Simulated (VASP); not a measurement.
# MgS (R-3m) in VASP: single point with r2SCAN

Aim: the single point of MgS with r2SCAN.

Everything below comes from runs of VASP 6.6.1. Logs are shortened: lines on timing, memory, paths and dates and some standing lists are left out, and cuts for length are marked.

### Step 1. The cell of the first run

The structure is trigonal, space group R-3m (No. 166). Conventional cell: a = 3.679 Å, b = 3.679 Å, c = 8.560 Å, α = 90.00°, β = 90.00°, γ = 120.00°. Mg (site symmetry -3m) has 6 S at 2.56 Å within 3.4 Å. S (site symmetry -3m) has 6 Mg at 2.56 Å within 3.4 Å.

### Step 2. Single point, r2SCAN (strain along [111] -5.0%)

POSCAR reads:

```
MgS
1.0
   -0.0868906991      2.5146272379      2.5146272379
    2.5146272379     -0.0868906991      2.5146272379
    2.5146272379      2.5146272379     -0.0868906991
Mg S
1 1
Direct
    0.0000000000      0.0000000000      0.0000000000
    0.5000000000      0.5000000000      0.5000000000
```

INCAR.step1 reads:

```
PREC = Accurate
ENCUT = 920
ISMEAR = 0
SIGMA = 0.01
LREAL = False
LASPH = True
NELM = 120
NBANDS = 15
GGA = PE
ALGO = Normal
EDIFF = 1E-5
LWAVE = True
LCHARG = False
GGA_COMPAT = False
```

INCAR.step2 reads:

```
PREC = Accurate
ENCUT = 920
EDIFF = 1E-6
ISMEAR = 0
SIGMA = 0.01
LREAL = False
LASPH = True
NELM = 120
ALGO = Normal
ISIF = 2
LWAVE = False
LCHARG = False
METAGGA = R2SCAN
LMIXTAU = True
NBANDS = 15
ISTART = 1
GGA_COMPAT = False
```

KPOINTS reads:

```
regular mesh
0
Gamma
  8 8 8
```

Potentials or basis: VASP PAW PBE potentials, release 64 (Mg_sv, S).

Run with:

```console
$ cat potpaw_PBE.64/Mg_sv/POTCAR potpaw_PBE.64/S/POTCAR > POTCAR
$ cp INCAR.step1 INCAR
$ mpirun -np 1 vasp_std > vasp.out
$ cp INCAR.step2 INCAR
$ mpirun -np 1 vasp_std > vasp.out
```

OUTCAR:

```text
PREC = Accurate
   ENCUT = 920
   EDIFF = 1E-6
   ISMEAR = 0
   LREAL = False
   LASPH = True
   NELM = 120
   ISIF = 2
   METAGGA = R2SCAN
   ISTART = 1

 ion  position               nearest neighbor table
   1  0.000  0.000  0.000-
   2  0.500  0.500  0.500-

  LATTYP: Found a trigonal (rhomboedric) cell.
 ALAT       =     3.5572813053
 COS(alpha) =     0.4651681906

  Lattice vectors:

 A1 = (  -0.0868906991,   2.5146272379,   2.5146272379)
 A2 = (   2.5146272379,  -0.0868906991,   2.5146272379)
 A3 = (   2.5146272379,   2.5146272379,  -0.0868906991)

Analysis of symmetry for initial positions (statically):
=====================================================================
 Subroutine PRICEL returns:
 Original cell was already a primitive cell.

 Routine SETGRP: Setting up the symmetry group for a
 trigonal (rhombohedral) supercell.

 Subroutine GETGRP returns: Found 12 space group operations
 (whereof 12 operations were pure point group operations)
 out of a pool of 12 trial point group operations.

The static configuration has the point symmetry D_3d.

Analysis of symmetry for dynamics (positions and initial velocities):
=====================================================================
 Subroutine PRICEL returns:
 Original cell was already a primitive cell.

 Routine SETGRP: Setting up the symmetry group for a
 trigonal (rhombohedral) supercell.

 Subroutine GETGRP returns: Found 12 space group operations
 (whereof 12 operations were pure point group operations)
 out of a pool of 12 trial point group operations.

The dynamic configuration has the point symmetry D_3d.

 Subroutine INISYM returns: Found 12 space group operations
 (whereof 12 operations are pure point group operations),
 and found     1 'primitive' translations

----------------------------------------------------------------------------------------

                                     Primitive cell

  volume of cell :      33.4494

  direct lattice vectors                    reciprocal lattice vectors
    -0.086890699  2.514627238  2.514627238    -0.188816534  0.195574434  0.195574434
     2.514627238 -0.086890699  2.514627238     0.195574434 -0.188816534  0.195574434
     2.514627238  2.514627238 -0.086890699     0.195574434  0.195574434 -0.188816534

  length of vectors
     3.557281305  3.557281305  3.557281305     0.334888642  0.334888642  0.334888642

  position of ions in fractional coordinates (direct lattice)
     0.000000000  0.000000000  0.000000000
     0.500000000  0.500000000  0.500000000

  ion indices of the primitive-cell ions
   primitive index   ion index
                 1           1
                 2           2

----------------------------------------------------------------------------------------

 KPOINTS: regular mesh

Automatic generation of k-mesh.
 Grid dimensions read from file:
 generate k-points for:    8    8    8

 Generating k-lattice:

  Cartesian coordinates                     Fractional coordinates (reciprocal lattice)
    -0.023602067  0.024446804  0.024446804     0.125000000  0.000000000  0.000000000
     0.024446804 -0.023602067  0.024446804     0.000000000  0.125000000  0.000000000
     0.024446804  0.024446804 -0.023602067     0.000000000  0.000000000  0.125000000

  Length of vectors
     0.041861080  0.041861080  0.041861080

  Shift w.r.t. Gamma in fractional coordinates (k-lattice)
     0.000000000  0.000000000  0.000000000

 Subroutine IBZKPT returns following result:
 ===========================================

 Found     65 irreducible k-points:

 Following reciprocal coordinates:
            Coordinates               Weight
  0.000000  0.000000  0.000000      1.000000
  0.125000  0.000000  0.000000      6.000000
  0.250000  0.000000  0.000000      6.000000
  0.375000  0.000000 -0.000000      6.000000
  0.500000  0.000000  0.000000      3.000000
  0.125000  0.125000 -0.000000      6.000000
[... 16 lines left out ...]
  0.250000  0.125000  0.125000      6.000000
  0.375000  0.125000  0.125000      6.000000
 [... further k-points ...]
   k-points           NKPTS =     65   k-points in BZ     NKDIM =     65   number of bands    NBANDS=     15
   number of dos      NEDOS =    301   number of ions     NIONS =      2
   total plane-waves  NPLWV =  46656
   dimension x,y,z NGX =    36 NGY =   36 NGZ =   36
   dimension x,y,z NGXF=    72 NGYF=   72 NGZF=   72
   ions per type =               1   1
   NGX,Y,Z   is equivalent  to a cutoff of  16.82, 16.82, 16.82 a.u.
   NGXF,Y,Z  is equivalent  to a cutoff of  33.65, 33.65, 33.65 a.u.
 SYSTEM =  unknown system
   PREC   = accura    normal or accurate (medium, high low for compatibility)
   ISTART =      1    job   : 0-new  1-cont  2-samecut
   ICHARG =      0    charge: 1-file 2-atom 10-const
   ISPIN  =      1    spin polarized calculation?
   LNONCOLLINEAR =      F non collinear calculations
   LSORBIT =      F    spin-orbit coupling
   LASPH  =      T    aspherical Exc in radial PAW
   ENCUT  =  920.0 eV  67.62 Ry    8.22 a.u.   8.80  8.80  8.80*2*pi/ulx,y,z
   NELM   =    120;   NELMIN=  2; NELMDL=  0     # of ELM steps
   EDIFF  = 0.1E-05   stopping-criterion for ELM
   LREAL  =      F    real-space projection
   EDIFFG = 0.1E-04   stopping-criterion for IOM
   NSW    =      0    number of steps for IOM
   IBRION =     -1    ionic relax: 0-MD 1-quasi-New 2-CG
   NFREE  =      0    steps in history (QN), initial steepest desc. (CG)
   ISIF   =      2    stress and relaxation
   ISYM   =      2    0-nonsym 1-usesym 2-fastsym
   POTIM  = 0.5000    time-step for ionic-motion
   TEBEG  =    0.0;   TEEND  =   0.0 temperature during run
   PSTRESS=    0.0 pullay stress
   NELECT =      16.0000    total number of electrons
   NUPDOWN=      -1.0000    fix difference up-down
   EMIN   =  10.00;   EMAX   =-10.00  energy-range for DOS
   EFERMI =   0.00;   METHOD = LEGACY
   ISMEAR =     0;   SIGMA  =   0.01  broadening in eV -4-tet -1-fermi 0-gaus
   EFERMI_NEDOS =   21; number of points for ismear=-14 and -15
   IALGO  =     38    algorithm
   IMIX   =      4    mixing-type and parameters
     AMIX     =   0.40;   BMIX     =  1.00
     AMIX_MAG =   1.60;   BMIX_MAG =  1.00
  volume/ion in A,a.u.               =      16.72       112.86
  Fermi-wavevector in a.u.,A,eV,Ry     =   1.280321  2.419455 22.302951  1.639221
  Thomas-Fermi vector in A             =   2.412755
   LORBIT       =      0    0 simple, 1 ext, 2 COOP (PROOUT), +10 PAW based schemes
   METAGGA = R2SCAN    functional components
   LHFCALC =     F    Hartree Fock is set to
   AEXX    =    0.0000 exact exchange contribution
   IVDW    =     0    specifies the selected vdW correction
   LEPSILON=     F    determine dielectric tensor
   LRPA    =     F    only Hartree local field effects (RPA)
 non-spin polarized calculation
 Gauss-broadening in eV      SIGMA  =   0.01
  energy-cutoff  :      920.00
  volume of cell :       33.45
 maximum number of plane-waves:      2141
   NGX = 17   NGY = 17   NGZ = 17

 number of electron      15.9999996 magnetization

 Free energy of the ion-electron system (eV)
  ---------------------------------------------------
  ext. energy  EPLUGINS =         0.00000000
  ---------------------------------------------------
  free energy    TOTEN  =       -15.49908569 eV

  energy without entropy =      -15.49908569  energy(sigma->0) =      -15.49908569

 E-fermi :   4.2295     XC(G=0): -10.5733

 val. band max:        4.1515808422   @ k =   0.0000   0.0000   0.0000
 cond. band min:       7.3639221023   @ k =   0.5000   0.5000  -0.0000
 fundamental gap:      3.2123412601
 Fermi energy:         4.2294554361

 k-point     1 :       0.0000    0.0000    0.0000
  band No.  band energies     occupation
      1     -73.6714      2.00000
      2     -38.7877      2.00000
      3     -38.7760      2.00000
      4     -38.7760      2.00000
      5      -9.6639      2.00000
      6       3.6717      2.00000
      7       3.6717      2.00000
      8       4.1516      2.00000
      9       8.8595      0.00000
     10      12.0182      0.00000
     11      12.0182      0.00000
     12      13.0257      0.00000
     13      14.8581      0.00000
     14      14.8581      0.00000
     15      17.4293      0.00000

 k-point     2 :       0.1250    0.0000    0.0000
  band No.  band energies     occupation
      1     -73.6714      2.00000
      2     -38.7881      2.00000
      3     -38.7770      2.00000
      4     -38.7761      2.00000
      5      -9.4997      2.00000
      6       2.6683      2.00000
      7       3.5738      2.00000
      8       3.9814      2.00000
      9       9.6099      0.00000
     10      11.9415      0.00000
     11      12.3232      0.00000
     12      13.1741      0.00000
     13      14.2349      0.00000
     14      14.4730      0.00000
     15      18.1696      0.00000

 k-point     3 :       0.2500    0.0000    0.0000
  band No.  band energies     occupation
      1     -73.6713      2.00000
      2     -38.7891      2.00000
      3     -38.7793      2.00000
      4     -38.7764      2.00000
      5      -9.0546      2.00000
      6       0.8087      2.00000
      7       3.3597      2.00000
      8       3.7036      2.00000
      9       9.7861      0.00000
     10      12.2150      0.00000
     11      12.7133      0.00000
     12      13.1128      0.00000
     13      14.5547      0.00000
     14      15.4118      0.00000
     15      17.3758      0.00000
[... 343 lines left out ...]
 k-point    23 :       0.2500    0.1250    0.1250
  band No.  band energies     occupation
      1     -73.6713      2.00000
      2     -38.7902      2.00000
      3     -38.7775      2.00000
      4     -38.7762      2.00000
      5      -9.2086      2.00000
      6       1.8736      2.00000
      7       3.1459      2.00000
      8       3.5495      2.00000
      9      10.2610      0.00000
     10      11.6642      0.00000
     11      12.7135      0.00000
     12      12.8912      0.00000
     13      12.9601      0.00000
     14      15.6613      0.00000
     15      18.8308      0.00000

 k-point    24 :       0.3750    0.1250    0.1250
  band No.  band energies     occupation
      1     -73.6712      2.00000
      2     -38.7914      2.00000
      3     -38.7797      2.00000
      4     -38.7764      2.00000
      5      -8.7169      2.00000
      6       0.2398      2.00000
      7       2.7645      2.00000
      8       3.3327      2.00000
      9      10.3952      0.00000
     10      11.9789      0.00000
     11      12.1219      0.00000
     12      12.6973      0.00000
     13      14.0470      0.00000
     14      18.2372      0.00000
     15      18.6610      0.00000

 [... further k-points ...]

------------------------ aborting loop because EDIFF is reached ----------------------------------------

  FORCE on cell =-STRESS in cart. coord.  units (eV):
  Direction    XX          YY          ZZ          XY          YZ          ZX
  --------------------------------------------------------------------------------------
  -------------------------------------------------------------------------------------
  Total        0.9688507      0.9688507      0.9688507      0.4221790      0.4221790      0.4221790
  in kB       46.4065295     46.4065295     46.4065295     20.2217569     20.2217569     20.2217569
  external PRESSURE =      46.4065295 kB  Pullay stress =       0.0000000 kB

 VOLUME and BASIS-vectors are now :
 -----------------------------------------------------------------------------
  energy-cutoff  :      920.00
  volume of cell :       33.45
      direct lattice vectors                 reciprocal lattice vectors
    -0.086890699  2.514627238  2.514627238    -0.188816534  0.195574434  0.195574434
     2.514627238 -0.086890699  2.514627238     0.195574434 -0.188816534  0.195574434
     2.514627238  2.514627238 -0.086890699     0.195574434  0.195574434 -0.188816534

 POSITION                                       TOTAL-FORCE (eV/Angst)
 -----------------------------------------------------------------------------------
      0.00000      0.00000      0.00000         0.000000     -0.000000     -0.000000
      2.47118      2.47118      2.47118        -0.000000      0.000000      0.000000
 -----------------------------------------------------------------------------------
    total drift:                                0.000000      0.000000      0.000000

  FREE ENERGIE OF THE ION-ELECTRON SYSTEM (eV)
  ---------------------------------------------------
  free  energy   TOTEN  =       -15.4990856946 eV

  energy  without entropy=      -15.4990856946  energy(sigma->0) =      -15.49908569
```

It took 100 s on 1 thread of Intel Xeon 6975P-C (Granite Rapids), shared host; peak memory 0.25 GiB.

Results:

| Property | Result |
| --- | --- |
| Free energy | -15.4991 eV |
| Pressure | 4.6 GPa |
| Band gap on the k mesh | 3.21 eV (least direct gap 4.71 eV) |

Stress tensor (GPa, compression positive):
```
4.64 2.02 2.02
2.02 4.64 2.02
2.02 2.02 4.64
```

Levels at points of the mesh, in eV from the valence-band top:
| k point | band 6 | band 7 | band 8 | band 9 | band 10 | band 11 |
| --- | --- | --- | --- | --- | --- | --- |
| (0.00, 0.00, 0.00) | -0.48 | -0.48 | 0.00 | 4.71 | 7.87 | 7.87 |
| (0.50, 0.00, 0.00) | -5.54 | -1.05 | -0.78 | 5.08 | 7.18 | 7.70 |
| (0.50, 0.50, 0.00) | -4.87 | -2.40 | -1.92 | 3.21 | 4.51 | 13.17 |
| (0.50, 0.50, 0.50) | -5.31 | -1.26 | -1.26 | 4.58 | 6.85 | 6.85 |

Caveat: the cell differs from its parent crystal (strain along [111] -5.0%); the cell stands under pressure; the PAW data sets were made with another functional, which shifts forces and pressure a little.
